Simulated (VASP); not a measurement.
# Tl (I4/mcm) in VASP: single point with PBEsol

Aim: the single point of Tl with PBEsol.

Program: VASP 6.6.1. These are calculated values, not measurements. Logs are shortened: lines on timing, memory, paths and dates and some standing lists are left out, and cuts for length are marked.

## (1) The cell of the first run

It takes space group I4/mcm (No. 140, tetragonal). The conventional cell has a = 6.712 Å, b = 6.712 Å, c = 5.748 Å, α = 90.00°, β = 90.00°, γ = 90.00°. Tl (site symmetry m2m) has 11 Tl at 3.14 to 3.63 Å within 4.1 Å.

## (2) Single point, PBEsol

The input, INCAR:

```
SYSTEM = Tl
PREC = Accurate
ENCUT = 500
EDIFF = 1E-6
ISMEAR = 1
SIGMA = 0.2
LREAL = .FALSE.
LASPH = .TRUE.
NELM = 120
ALGO = Normal
ISIF = 2
LWAVE = .FALSE.
LCHARG = .FALSE.
GGA = PS
NBANDS = 34
GGA_COMPAT = .FALSE.
```

The input, KPOINTS:

```
regular mesh
0
G
  5 5 5
  0 0 0
```

The input, POSCAR:

```
Tl
1.0
   -3.3560000000      3.3560000000      2.8740000000
    3.3560000000     -3.3560000000      2.8740000000
    3.3560000000      3.3560000000     -2.8740000000
Tl
4
Direct
    0.6656000000      0.1656000000      0.8312000000
    0.1656000000      0.3344000000      0.5000000000
    0.3344000000      0.8344000000      0.1688000000
    0.8344000000      0.6656000000      0.5000000000
```

Potentials or basis: VASP PAW PBE potentials, release 64 (Tl_d).

Command:

```console
$ cat potpaw_PBE.64/Tl_d/POTCAR > POTCAR
$ mpirun -np 1 vasp_std > vasp.out
```

OUTCAR:

```text
SYSTEM = Tl
   PREC = Accurate
   ENCUT = 500
   EDIFF = 1E-6
   ISMEAR = 1
   LREAL = .FALSE.
   LASPH = .TRUE.
   NELM = 120
   ISIF = 2
   GGA = PS

 ion  position               nearest neighbor table
   1  0.666  0.166  0.831-   3 3.14   3 3.29   3 3.29   2 3.54   4 3.54   4 3.54   2 3.54   2 3.63
                             4 3.63   4 3.63   2 3.63
   2  0.166  0.334  0.500-   4 3.14   4 3.29   4 3.29   3 3.54   1 3.54   1 3.54   3 3.54   1 3.63
                             3 3.63   3 3.63   1 3.63
   3  0.334  0.834  0.169-   1 3.14   1 3.29   1 3.29   4 3.54   2 3.54   4 3.54   2 3.54   4 3.63
                             2 3.63   2 3.63   4 3.63
   4  0.834  0.666  0.500-   2 3.14   2 3.29   2 3.29   1 3.54   3 3.54   1 3.54   3 3.54   1 3.63
                             3 3.63   3 3.63   1 3.63

  LATTYP: Found a body centered tetragonal cell.
 ALAT       =     6.7120000000
 C/A-ratio  =     0.8563766389

  Lattice vectors:

 A1 = (  -3.3560000000,   3.3560000000,   2.8740000000)
 A2 = (   3.3560000000,  -3.3560000000,   2.8740000000)
 A3 = (   3.3560000000,   3.3560000000,  -2.8740000000)

Analysis of symmetry for initial positions (statically):
=====================================================================
 Subroutine PRICEL returns:
 Original cell was already a primitive cell.

 Routine SETGRP: Setting up the symmetry group for a
 body centered tetragonal supercell.

 Subroutine GETGRP returns: Found 16 space group operations
 (whereof  8 operations were pure point group operations)
 out of a pool of 16 trial point group operations.

The static configuration has the point symmetry C_4h.
 The point group associated with its full space group is D_4h.

Analysis of symmetry for dynamics (positions and initial velocities):
=====================================================================
 Subroutine PRICEL returns:
 Original cell was already a primitive cell.

 Routine SETGRP: Setting up the symmetry group for a
 body centered tetragonal supercell.

 Subroutine GETGRP returns: Found 16 space group operations
 (whereof  8 operations were pure point group operations)
 out of a pool of 16 trial point group operations.

The dynamic configuration has the point symmetry C_4h.
 The point group associated with its full space group is D_4h.

 Subroutine INISYM returns: Found 16 space group operations
 (whereof  8 operations are pure point group operations),
 and found     1 'primitive' translations

----------------------------------------------------------------------------------------

                                     Primitive cell

  volume of cell :     129.4764

  direct lattice vectors                    reciprocal lattice vectors
    -3.356000000  3.356000000  2.874000000     0.000000000  0.148986889  0.173973556
     3.356000000 -3.356000000  2.874000000     0.148986889  0.000000000  0.173973556
     3.356000000  3.356000000 -2.874000000     0.148986889  0.148986889  0.000000000

  length of vectors
     5.548454560  5.548454560  5.548454560     0.229049976  0.229049976  0.210699279

  position of ions in fractional coordinates (direct lattice)
     0.665600000  0.165600000  0.831200000
     0.165600000  0.334400000  0.500000000
     0.334400000  0.834400000  0.168800000
     0.834400000  0.665600000  0.500000000

  ion indices of the primitive-cell ions
   primitive index   ion index
                 1           1
                 2           2
                 3           3
                 4           4

----------------------------------------------------------------------------------------

 KPOINTS: regular mesh

Automatic generation of k-mesh.
 Grid dimensions read from file:
 generate k-points for:    5    5    5

 Generating k-lattice:

  Cartesian coordinates                     Fractional coordinates (reciprocal lattice)
     0.000000000  0.029797378  0.034794711     0.200000000  0.000000000  0.000000000
     0.029797378  0.000000000  0.034794711     0.000000000  0.200000000  0.000000000
     0.029797378  0.029797378  0.000000000     0.000000000  0.000000000  0.200000000

  Length of vectors
     0.045809995  0.045809995  0.042139856

  Shift w.r.t. Gamma in fractional coordinates (k-lattice)
     0.000000000  0.000000000  0.000000000

 Subroutine IBZKPT returns following result:
 ===========================================

 Found     18 irreducible k-points:

 Following reciprocal coordinates:
            Coordinates               Weight
  0.000000  0.000000  0.000000      1.000000
  0.200000 -0.000000  0.000000      8.000000
  0.400000  0.000000  0.000000      8.000000
  0.200000  0.200000  0.000000      8.000000
  0.400000  0.200000  0.000000     16.000000
 -0.400000  0.200000  0.000000     16.000000
[... 10 lines left out ...]
 -0.400000  0.400000  0.400000      4.000000
 -0.400000 -0.400000  0.400000      2.000000
   k-points           NKPTS =     18   k-points in BZ     NKDIM =     18   number of bands    NBANDS=     34
   number of dos      NEDOS =    301   number of ions     NIONS =      4
   total plane-waves  NPLWV =  64000
   dimension x,y,z NGX =    40 NGY =   40 NGZ =   40
   dimension x,y,z NGXF=    80 NGYF=   80 NGZF=   80
   ions per type =               4
   NGX,Y,Z   is equivalent  to a cutoff of  11.99, 11.99, 11.99 a.u.
   NGXF,Y,Z  is equivalent  to a cutoff of  23.97, 23.97, 23.97 a.u.
 SYSTEM =  Tl
   PREC   = accura    normal or accurate (medium, high low for compatibility)
   ISTART =      0    job   : 0-new  1-cont  2-samecut
   ICHARG =      2    charge: 1-file 2-atom 10-const
   ISPIN  =      1    spin polarized calculation?
   LNONCOLLINEAR =      F non collinear calculations
   LSORBIT =      F    spin-orbit coupling
   LASPH  =      T    aspherical Exc in radial PAW
   ENCUT  =  500.0 eV  36.75 Ry    6.06 a.u.  10.12 10.12 10.12*2*pi/ulx,y,z
   NELM   =    120;   NELMIN=  2; NELMDL= -5     # of ELM steps
   EDIFF  = 0.1E-05   stopping-criterion for ELM
   LREAL  =      F    real-space projection
   EDIFFG = 0.1E-04   stopping-criterion for IOM
   NSW    =      0    number of steps for IOM
   IBRION =     -1    ionic relax: 0-MD 1-quasi-New 2-CG
   NFREE  =      0    steps in history (QN), initial steepest desc. (CG)
   ISIF   =      2    stress and relaxation
   ISYM   =      2    0-nonsym 1-usesym 2-fastsym
   POTIM  = 0.5000    time-step for ionic-motion
   TEBEG  =    0.0;   TEEND  =   0.0 temperature during run
   PSTRESS=    0.0 pullay stress
   NELECT =      52.0000    total number of electrons
   NUPDOWN=      -1.0000    fix difference up-down
   EMIN   =  10.00;   EMAX   =-10.00  energy-range for DOS
   EFERMI =   0.00;   METHOD = LEGACY
   ISMEAR =     1;   SIGMA  =   0.20  broadening in eV -4-tet -1-fermi 0-gaus
   EFERMI_NEDOS =   21; number of points for ismear=-14 and -15
   IALGO  =     38    algorithm
   IMIX   =      4    mixing-type and parameters
     AMIX     =   0.40;   BMIX     =  1.00
     AMIX_MAG =   1.60;   BMIX_MAG =  1.00
  volume/ion in A,a.u.               =      32.37       218.44
  Fermi-wavevector in a.u.,A,eV,Ry     =   1.207848  2.282502 19.849506  1.458898
  Thomas-Fermi vector in A             =   2.343474
   LORBIT       =      0    0 simple, 1 ext, 2 COOP (PROOUT), +10 PAW based schemes
   GGA     = PS    functional components
   LHFCALC =     F    Hartree Fock is set to
   AEXX    =    0.0000 exact exchange contribution
   IVDW    =     0    specifies the selected vdW correction
   LEPSILON=     F    determine dielectric tensor
   LRPA    =     F    only Hartree local field effects (RPA)
 non-spin polarized calculation
 Methfessel and Paxton  Order N= 1 SIGMA  =   0.20
  energy-cutoff  :      500.00
  volume of cell :      129.48
 maximum number of plane-waves:      3322
   NGX = 21   NGY = 21   NGZ = 21

 number of electron      51.9999999 magnetization

 Free energy of the ion-electron system (eV)
  ---------------------------------------------------
  ext. energy  EPLUGINS =         0.00000000
  ---------------------------------------------------
  free energy    TOTEN  =       -10.00450284 eV

  energy without entropy =      -10.00157847  energy(sigma->0) =      -10.00352805

 E-fermi :   5.2422     XC(G=0):  -9.6878

 val. band max:        5.2312864860   @ k =   0.2000  -0.0000   0.0000
 cond. band min:       5.2665037804   @ k =   0.2000   0.2000   0.0000
 fundamental gap:      0.0352172944
 Fermi energy:         5.2422306319

 k-point     1 :       0.0000    0.0000    0.0000
  band No.  band energies     occupation
      1      -6.4667      2.00000
      2      -6.4369      2.00000
      3      -6.4357      2.00000
      4      -6.4357      2.00000
      5      -6.3897      2.00000
      6      -6.3667      2.00000
[... 26 lines left out ...]
     33      10.4660      0.00000
     34      11.1938      0.00000

 k-point     2 :       0.2000   -0.0000    0.0000
  band No.  band energies     occupation
      1      -6.5329      2.00000
      2      -6.5234      2.00000
      3      -6.4699      2.00000
      4      -6.3785      2.00000
      5      -6.3730      2.00000
      6      -6.3424      2.00000
[... 26 lines left out ...]
     33      10.0521      0.00000
     34      11.7636      0.00000

 k-point     3 :       0.4000    0.0000    0.0000
  band No.  band energies     occupation
      1      -6.5557      2.00000
      2      -6.5488      2.00000
      3      -6.5248      2.00000
      4      -6.4449      2.00000
      5      -6.3352      2.00000
      6      -6.3115      2.00000
[... 26 lines left out ...]
     33      10.7875      0.00000
     34      11.3012      0.00000

 k-point     4 :       0.2000    0.2000    0.0000
  band No.  band energies     occupation
      1      -6.5780      2.00000
      2      -6.5536      2.00000
      3      -6.4549      2.00000
      4      -6.4292      2.00000
      5      -6.3701      2.00000
      6      -6.3153      2.00000
[... 26 lines left out ...]
     33      10.5107      0.00000
     34      10.8860      0.00000

 k-point     5 :       0.4000    0.2000    0.0000
  band No.  band energies     occupation
      1      -6.5565      2.00000
      2      -6.5344      2.00000
      3      -6.4942      2.00000
      4      -6.4752      2.00000
      5      -6.3692      2.00000
      6      -6.3543      2.00000
[... 399 lines left out ...]
 k-point    16 :      -0.2000   -0.2000    0.2000
  band No.  band energies     occupation
      1      -6.6001      2.00000
      2      -6.5144      2.00000
      3      -6.4315      2.00000
      4      -6.4315      2.00000
      5      -6.3834      2.00000
      6      -6.2901      2.00000
[... 26 lines left out ...]
     33      10.1620      0.00000
     34      11.8330      0.00000

 k-point    17 :      -0.4000    0.4000    0.4000
  band No.  band energies     occupation
      1      -6.6011      2.00000
      2      -6.5112      2.00000
      3      -6.4817      2.00000
      4      -6.3478      2.00000
      5      -6.3256      2.00000
      6      -6.3067      2.00000
[... 26 lines left out ...]
     33      11.6388      0.00000
     34      11.7628      0.00000

 k-point    18 :      -0.4000   -0.4000    0.4000
  band No.  band energies     occupation
      1      -6.6110      2.00000
      2      -6.4769      2.00000
      3      -6.4217      2.00000
      4      -6.4098      2.00000
      5      -6.3770      2.00000
      6      -6.3770      2.00000
[... 26 lines left out ...]
     33      11.7714      0.00000
     34      13.2126      0.00000

------------------------ aborting loop because EDIFF is reached ----------------------------------------

  FORCE on cell =-STRESS in cart. coord.  units (eV):
  Direction    XX          YY          ZZ          XY          YZ          ZX
  --------------------------------------------------------------------------------------
  -------------------------------------------------------------------------------------
  Total       -1.3841709     -1.3841709     -0.3982252      0.0000000     -0.0000000      0.0000000
  in kB      -17.1281179    -17.1281179     -4.9277503      0.0000000     -0.0000000      0.0000000
  external PRESSURE =     -13.0613287 kB  Pullay stress =       0.0000000 kB

 VOLUME and BASIS-vectors are now :
 -----------------------------------------------------------------------------
  energy-cutoff  :      500.00
  volume of cell :      129.48
      direct lattice vectors                 reciprocal lattice vectors
    -3.356000000  3.356000000  2.874000000     0.000000000  0.148986889  0.173973556
     3.356000000 -3.356000000  2.874000000     0.148986889  0.000000000  0.173973556
     3.356000000  3.356000000 -2.874000000     0.148986889  0.148986889  0.000000000

 POSITION                                       TOTAL-FORCE (eV/Angst)
 -----------------------------------------------------------------------------------
      1.11151      4.46751     -0.00000         0.138628      0.138628     -0.000000
      2.24449      1.11151      0.00000        -0.138628      0.138628     -0.000000
      2.24449     -1.11151      2.87400        -0.138628     -0.138628      0.000000
      1.11151      2.24449      2.87400         0.138628     -0.138628     -0.000000
 -----------------------------------------------------------------------------------
    total drift:                               -0.000000     -0.000000      0.000000

  FREE ENERGIE OF THE ION-ELECTRON SYSTEM (eV)
  ---------------------------------------------------
  free  energy   TOTEN  =       -10.0045028373 eV

  energy  without entropy=      -10.0015784665  energy(sigma->0) =      -10.00352805
```

Wall time 44 s (1 thread of Intel Xeon 8481C, shared host); peak memory 0.26 GiB.

Results:

```yaml
Free_energy: -10.0045 eV
Pressure: -1.3 GPa
Largest_force: 0.196 eV/Å
Band_gap_on_the_k_mesh: zero (bands 26 and 27 overlap by 1.26 eV)
```

Forces on the atoms (eV/Å):
```
Tl   0.139  0.139  0.000
Tl  -0.139  0.139  0.000
Tl  -0.139 -0.139  0.000
Tl   0.139 -0.139  0.000
```

Caveat: the PAW data sets were made with another functional, which shifts forces and pressure a little; spin-orbit coupling is left out, which moves the levels of the heavy elements.

The gap in the log of VASP goes by the Fermi energy; the results here count the filled bands.